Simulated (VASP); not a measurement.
# Cu (Im-3m) in VASP: single point with LDA

Aim: the single point of Cu with LDA.

All numbers are computed with VASP 6.6.1; they aren't measurements. Logs are shortened: lines on timing, memory, paths and dates and some standing lists are left out, and cuts for length are marked.

## Step 1: The cell of the first run

The structure is cubic, space group Im-3m (No. 229). The conventional cell has a = 2.795 Å, b = 2.795 Å, c = 2.795 Å, α = 90.00°, β = 90.00°, γ = 90.00°. Within 3.2 Å of Cu (site symmetry m-3m) lie 14 Cu at 2.42 to 2.80 Å.

This isn't the form of Cu at room conditions, which is fcc.

## Step 2: Single point, LDA

The input, INCAR:

```
PREC     = Accurate       # precision mode
ENCUT    = 600            # plane-wave cutoff, eV
EDIFF    = 1E-6           # SCF threshold, eV
ISMEAR   = 0              # smearing method
SIGMA    = 0.1            # smearing width, eV
LREAL    = False          # projectors in reciprocal space
LASPH    = True           # aspherical terms in the spheres
NELM     = 120            # most SCF steps
ALGO     = Normal         # electronic algorithm
ISIF     = 2              # what is computed and relaxed
LWAVE    = False          # write WAVECAR
LCHARG   = False          # write CHGCAR
GGA      = CA             # functional
NBANDS   = 12             # bands
GGA_COMPAT= False
```

The input, KPOINTS:

```
Automatic mesh
0
Gamma
  10 10 10
```

The input, POSCAR:

```
Cu
1.0
   -1.3977119758      1.3977119758      1.3977119758
    1.3977119758     -1.3977119758      1.3977119758
    1.3977119758      1.3977119758     -1.3977119758
Cu
1
Direct
    0.0000000000      0.0000000000      0.0000000000
```

Potentials or basis: VASP PAW LDA potentials, release 64 (Cu).

The run is started by

```sh
$ cat potpaw_LDA.64/Cu/POTCAR > POTCAR
$ mpirun -np 1 vasp_std > vasp.out
```

OUTCAR:

```text
PREC = Accurate
   ENCUT = 600
   EDIFF = 1E-6
   ISMEAR = 0
   LREAL = False
   LASPH = True
   NELM = 120
   ISIF = 2
   GGA = CA

 ion  position               nearest neighbor table
   1  0.000  0.000  0.000-

  LATTYP: Found a body centered cubic cell.
 ALAT       =     2.7954239516

  Lattice vectors:

 A1 = (  -1.3977119758,   1.3977119758,   1.3977119758)
 A2 = (   1.3977119758,  -1.3977119758,   1.3977119758)
 A3 = (   1.3977119758,   1.3977119758,  -1.3977119758)

Analysis of symmetry for initial positions (statically):
=====================================================================
 Subroutine PRICEL returns:
 Original cell was already a primitive cell.

 Routine SETGRP: Setting up the symmetry group for a
 body centered cubic supercell.

 Subroutine GETGRP returns: Found 48 space group operations
 (whereof 48 operations were pure point group operations)
 out of a pool of 48 trial point group operations.

The static configuration has the point symmetry O_h .

Analysis of symmetry for dynamics (positions and initial velocities):
=====================================================================
 Subroutine PRICEL returns:
 Original cell was already a primitive cell.

 Routine SETGRP: Setting up the symmetry group for a
 body centered cubic supercell.

 Subroutine GETGRP returns: Found 48 space group operations
 (whereof 48 operations were pure point group operations)
 out of a pool of 48 trial point group operations.

The dynamic configuration has the point symmetry O_h .

 Subroutine INISYM returns: Found 48 space group operations
 (whereof 48 operations are pure point group operations),
 and found     1 'primitive' translations

----------------------------------------------------------------------------------------

                                     Primitive cell

  volume of cell :      10.9223

  direct lattice vectors                    reciprocal lattice vectors
    -1.397711976  1.397711976  1.397711976     0.000000000  0.357727492  0.357727492
     1.397711976 -1.397711976  1.397711976     0.357727492  0.000000000  0.357727492
     1.397711976  1.397711976 -1.397711976     0.357727492  0.357727492  0.000000000

  length of vectors
     2.420908156  2.420908156  2.420908156     0.505903071  0.505903071  0.505903071

  position of ions in fractional coordinates (direct lattice)
     0.000000000  0.000000000  0.000000000

  ion indices of the primitive-cell ions
   primitive index   ion index
                 1           1

----------------------------------------------------------------------------------------

 KPOINTS: Automatic mesh

Automatic generation of k-mesh.
 Grid dimensions read from file:
 generate k-points for:   10   10   10

 Generating k-lattice:

  Cartesian coordinates                     Fractional coordinates (reciprocal lattice)
     0.000000000  0.035772749  0.035772749     0.100000000  0.000000000  0.000000000
     0.035772749  0.000000000  0.035772749     0.000000000  0.100000000  0.000000000
     0.035772749  0.035772749  0.000000000     0.000000000  0.000000000  0.100000000

  Length of vectors
     0.050590307  0.050590307  0.050590307

  Shift w.r.t. Gamma in fractional coordinates (k-lattice)
     0.000000000  0.000000000  0.000000000

 Subroutine IBZKPT returns following result:
 ===========================================

 Found     47 irreducible k-points:

 Following reciprocal coordinates:
            Coordinates               Weight
  0.000000  0.000000  0.000000      1.000000
  0.100000  0.000000  0.000000     12.000000
  0.200000  0.000000  0.000000     12.000000
  0.300000  0.000000  0.000000     12.000000
  0.400000  0.000000  0.000000     12.000000
  0.500000  0.000000  0.000000      6.000000
[... 16 lines left out ...]
  0.300000  0.300000  0.100000      8.000000
 -0.300000  0.300000  0.100000     24.000000
 [... further k-points ...]
   k-points           NKPTS =     47   k-points in BZ     NKDIM =     47   number of bands    NBANDS=     12
   number of dos      NEDOS =    301   number of ions     NIONS =      1
   total plane-waves  NPLWV =   8000
   dimension x,y,z NGX =    20 NGY =   20 NGZ =   20
   dimension x,y,z NGXF=    40 NGYF=   40 NGZF=   40
   ions per type =               1
   NGX,Y,Z   is equivalent  to a cutoff of  13.73, 13.73, 13.73 a.u.
   NGXF,Y,Z  is equivalent  to a cutoff of  27.47, 27.47, 27.47 a.u.
 SYSTEM =  unknown system
   PREC   = accura    normal or accurate (medium, high low for compatibility)
   ISTART =      0    job   : 0-new  1-cont  2-samecut
   ICHARG =      2    charge: 1-file 2-atom 10-const
   ISPIN  =      1    spin polarized calculation?
   LNONCOLLINEAR =      F non collinear calculations
   LSORBIT =      F    spin-orbit coupling
   LASPH  =      T    aspherical Exc in radial PAW
   ENCUT  =  600.0 eV  44.10 Ry    6.64 a.u.   4.84  4.84  4.84*2*pi/ulx,y,z
   NELM   =    120;   NELMIN=  2; NELMDL= -5     # of ELM steps
   EDIFF  = 0.1E-05   stopping-criterion for ELM
   LREAL  =      F    real-space projection
   EDIFFG = 0.1E-04   stopping-criterion for IOM
   NSW    =      0    number of steps for IOM
   IBRION =     -1    ionic relax: 0-MD 1-quasi-New 2-CG
   NFREE  =      0    steps in history (QN), initial steepest desc. (CG)
   ISIF   =      2    stress and relaxation
   ISYM   =      2    0-nonsym 1-usesym 2-fastsym
   POTIM  = 0.5000    time-step for ionic-motion
   TEBEG  =    0.0;   TEEND  =   0.0 temperature during run
   PSTRESS=    0.0 pullay stress
   NELECT =      11.0000    total number of electrons
   NUPDOWN=      -1.0000    fix difference up-down
   EMIN   =  10.00;   EMAX   =-10.00  energy-range for DOS
   EFERMI =   0.00;   METHOD = LEGACY
   ISMEAR =     0;   SIGMA  =   0.10  broadening in eV -4-tet -1-fermi 0-gaus
   EFERMI_NEDOS =   21; number of points for ismear=-14 and -15
   IALGO  =     38    algorithm
   IMIX   =      4    mixing-type and parameters
     AMIX     =   0.40;   BMIX     =  1.00
     AMIX_MAG =   1.60;   BMIX_MAG =  1.00
  volume/ion in A,a.u.               =      10.92        73.71
  Fermi-wavevector in a.u.,A,eV,Ry     =   1.640973  3.100989 36.637655  2.692792
  Thomas-Fermi vector in A             =   2.731521
   LORBIT       =      0    0 simple, 1 ext, 2 COOP (PROOUT), +10 PAW based schemes
   GGA     = CA    functional components
   LHFCALC =     F    Hartree Fock is set to
   AEXX    =    0.0000 exact exchange contribution
   IVDW    =     0    specifies the selected vdW correction
   LEPSILON=     F    determine dielectric tensor
   LRPA    =     F    only Hartree local field effects (RPA)
 non-spin polarized calculation
 Gauss-broadening in eV      SIGMA  =   0.10
  energy-cutoff  :      600.00
  volume of cell :       10.92
 maximum number of plane-waves:       374
   NGX =  9   NGY =  9   NGZ =  9

 number of electron      11.0000007 magnetization

 Free energy of the ion-electron system (eV)
  ---------------------------------------------------
  ext. energy  EPLUGINS =         0.00000000
  ---------------------------------------------------
  free energy    TOTEN  =        -4.64592366 eV

  energy without entropy =       -4.64271090  energy(sigma->0) =       -4.64431728

 E-fermi :   8.4132     XC(G=0): -13.5696

 val. band max:        8.3449427733   @ k =   0.3000   0.1000   0.1000
 cond. band min:       8.4136438469   @ k =   0.2000   0.2000   0.1000
 fundamental gap:      0.0687010735
 Fermi energy:         8.4132296947

 k-point     1 :       0.0000    0.0000    0.0000
  band No.  band energies     occupation
      1      -1.5940      2.00000
      2       4.9345      2.00000
      3       4.9345      2.00000
      4       4.9345      2.00000
      5       6.0877      2.00000
      6       6.0877      2.00000
      7      34.2481      0.00000
      8      34.2481      0.00000
      9      34.2481      0.00000
     10      38.4614      0.00000
     11      38.4614      0.00000
     12      38.4643      0.00000

 k-point     2 :       0.1000    0.0000    0.0000
  band No.  band energies     occupation
      1      -1.1887      2.00000
      2       4.8546      2.00000
      3       4.9277      2.00000
      4       5.0992      2.00000
      5       6.0142      2.00000
      6       6.0941      2.00000
      7      30.7978      0.00000
      8      33.1461      0.00000
      9      33.4846      0.00000
     10      35.1885      0.00000
     11      36.0565      0.00000
     12      36.7917      0.00000

 k-point     3 :       0.2000    0.0000    0.0000
  band No.  band energies     occupation
      1      -0.0317      2.00000
      2       4.6488      2.00000
      3       4.8761      2.00000
      4       5.5505      2.00000
      5       5.9139      2.00000
      6       6.1162      2.00000
      7      25.3030      0.00000
      8      30.6032      0.00000
      9      31.8791      0.00000
     10      32.3036      0.00000
     11      34.8293      0.00000
     12      37.8928      0.00000

 k-point     4 :       0.3000    0.0000    0.0000
  band No.  band energies     occupation
      1       1.5724      2.00000
      2       4.4009      2.00000
      3       4.9700      2.00000
      4       5.9404      2.00000
      5       6.1544      2.00000
      6       6.1558      2.00000
      7      20.0366      0.00000
      8      28.4110      0.00000
      9      29.1937      0.00000
     10      31.4145      0.00000
     11      34.2358      0.00000
     12      40.2612      0.00000

 k-point     5 :       0.4000    0.0000    0.0000
  band No.  band energies     occupation
      1       2.6306      2.00000
      2       4.2054      2.00000
      3       5.9377      2.00000
      4       6.1946      2.00000
      5       6.2310      2.00000
      6       6.6935      2.00000
      7      15.5071      0.00000
      8      27.0019      0.00000
      9      27.3948      0.00000
     10      30.8966      0.00000
     11      34.0400      0.00000
     12      43.2501      0.00000
[... 228 lines left out ...]
      1       3.6876      2.00000
      2       4.1083      2.00000
      3       4.7142      2.00000
      4       6.1458      2.00000
      5       6.2330      2.00000
      6      10.7003      0.00000
      7      14.8864      0.00000
      8      18.2986      0.00000
      9      21.8454      0.00000
     10      39.1375      0.00000
     11      42.7924      0.00000
     12      44.1990      0.00000

 k-point    22 :      -0.2000    0.2000    0.1000
  band No.  band energies     occupation
      1       0.3405      2.00000
      2       4.7996      2.00000
      3       4.9197      2.00000
      4       5.5124      2.00000
      5       5.6329      2.00000
      6       6.2723      2.00000
      7      25.6084      0.00000
      8      28.8278      0.00000
      9      29.2476      0.00000
     10      32.7231      0.00000
     11      35.8627      0.00000
     12      37.1880      0.00000

 k-point    23 :       0.3000    0.3000    0.1000
  band No.  band energies     occupation
      1       3.8425      2.00000
      2       4.3722      2.00000
      3       4.3722      2.00000
      4       6.2080      2.00000
      5       6.2080      2.00000
      6      13.6579      0.00000
      7      13.6579      0.00000
      8      15.4362      0.00000
      9      21.5009      0.00000
     10      41.3758      0.00000
     11      41.3758      0.00000
     12      46.8000      0.00000

 k-point    24 :      -0.3000    0.3000    0.1000
  band No.  band energies     occupation
      1       1.8866      2.00000
      2       4.5736      2.00000
      3       4.8435      2.00000
      4       5.7302      2.00000
      5       6.1226      2.00000
      6       6.4365      2.00000
      7      20.3516      0.00000
      8      26.7002      0.00000
      9      27.4553      0.00000
     10      33.8588      0.00000
     11      34.4068      0.00000
     12      37.2788      0.00000

 [... further k-points ...]

------------------------ aborting loop because EDIFF is reached ----------------------------------------

  FORCE on cell =-STRESS in cart. coord.  units (eV):
  Direction    XX          YY          ZZ          XY          YZ          ZX
  --------------------------------------------------------------------------------------
  -------------------------------------------------------------------------------------
  Total        0.0566577      0.0566577      0.0566577     -0.0000000     -0.0000000     -0.0000000
  in kB        8.3110590      8.3110590      8.3110590     -0.0000000     -0.0000000     -0.0000000
  external PRESSURE =       8.3110590 kB  Pullay stress =       0.0000000 kB

 VOLUME and BASIS-vectors are now :
 -----------------------------------------------------------------------------
  energy-cutoff  :      600.00
  volume of cell :       10.92
      direct lattice vectors                 reciprocal lattice vectors
    -1.397711976  1.397711976  1.397711976     0.000000000  0.357727492  0.357727492
     1.397711976 -1.397711976  1.397711976     0.357727492  0.000000000  0.357727492
     1.397711976  1.397711976 -1.397711976     0.357727492  0.357727492  0.000000000

 POSITION                                       TOTAL-FORCE (eV/Angst)
 -----------------------------------------------------------------------------------
      0.00000      0.00000      0.00000         0.000000     -0.000000     -0.000000
 -----------------------------------------------------------------------------------
    total drift:                                0.000000     -0.000000      0.000000

  FREE ENERGIE OF THE ION-ELECTRON SYSTEM (eV)
  ---------------------------------------------------
  free  energy   TOTEN  =        -4.6459236585 eV

  energy  without entropy=       -4.6427109007  energy(sigma->0) =       -4.64431728
```

It took 5.2 s on 1 thread of Intel Xeon 8481C, shared host; peak memory 0.12 GiB.

What came out:

```yaml
Free_energy: -4.6459 eV
Pressure: 0.8 GPa
Band_gap_on_the_k_mesh: zero (an odd number of electrons rules out a gap without spin polarisation)
```

The gap in the log of VASP goes by the Fermi energy; the results here count the filled bands.